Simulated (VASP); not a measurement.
Here is a VASP 6.6.1 calculation.

File POSCAR:

```
Ti2O
1.0
    2.9193980238      0.0000000000      0.0000000000
   -1.4596990119      2.5282728524      0.0000000000
    0.0000000000      0.0000000000      4.7130000000
Ti O
2 1
Direct
    0.6666666667      0.3333333333      0.2787400000
    0.3333333333      0.6666666667      0.7212600000
    0.0000000000      0.0000000000      0.0000000000
```

The input INCAR.step1:

```
SYSTEM = Ti2O
  ALGO = Normal
  EDIFF = 1E-4
  ENCUT = 520
  GGA = PE
  ISMEAR = 0
  ISPIN = 2
  KPAR = 4
  LASPH = .True.
  LCHARG = .False.
  LMAXMIX = 4
  LREAL = .False.
  LWAVE = .True.
  MAGMOM = 2.5 2.5 0
  NBANDS = 26
  NELM = 150
  PREC = Accurate
  SIGMA = 0.1
```

The input INCAR.step2:

```
SYSTEM = Ti2O
  ALGO = Normal
  EDIFF = 1E-6
  ENCUT = 520
  ISIF = 2
  ISMEAR = 0
  ISPIN = 2
  ISTART = 1
  KPAR = 4
  LASPH = .True.
  LCHARG = .False.
  LMAXMIX = 4
  LMIXTAU = .True.
  LORBIT = 11
  LREAL = .False.
  LWAVE = .False.
  MAGMOM = 2.5 2.5 0
  METAGGA = R2SCAN
  NBANDS = 26
  NELM = 150
  PREC = Accurate
  SIGMA = 0.1
```

File KPOINTS:

```
k-points
0
Gamma
  18 18 10
  0 0 0
```

Potentials or basis: VASP PAW PBE potentials, release 64 (Ti_sv, O).

The run is started by

```sh
$ cat potpaw_PBE.64/Ti_sv/POTCAR potpaw_PBE.64/O/POTCAR > POTCAR
$ cp INCAR.step1 INCAR
$ mpirun -np 4 vasp_std > vasp.out
$ cp INCAR.step2 INCAR
$ mpirun -np 4 vasp_std > vasp.out
```

Estimate the net moment.

0.00 μB per cell.

Estimate the pressure.

10.1 GPa.

What does it give for the largest force?

1.008 eV/Å.

Predict the band gap on the k mesh.

zero (filled and empty bands overlap).

Forces in eV/Å, atoms in the order of the input:
```
Ti   0.000  0.000 -1.008
Ti   0.000  0.000  1.008
O    0.000  0.000  0.000
```

Caveat: the stress differs along the axes, from 8 to 15 GPa; the PAW data sets were made with another functional, which shifts forces and pressure a little.

Cost: the r2SCAN single point behind this (3 atoms in its input) took 17 min of wall time on 4 MPI ranks of virtual AMD Turin. The host was shared, so the time is rough.
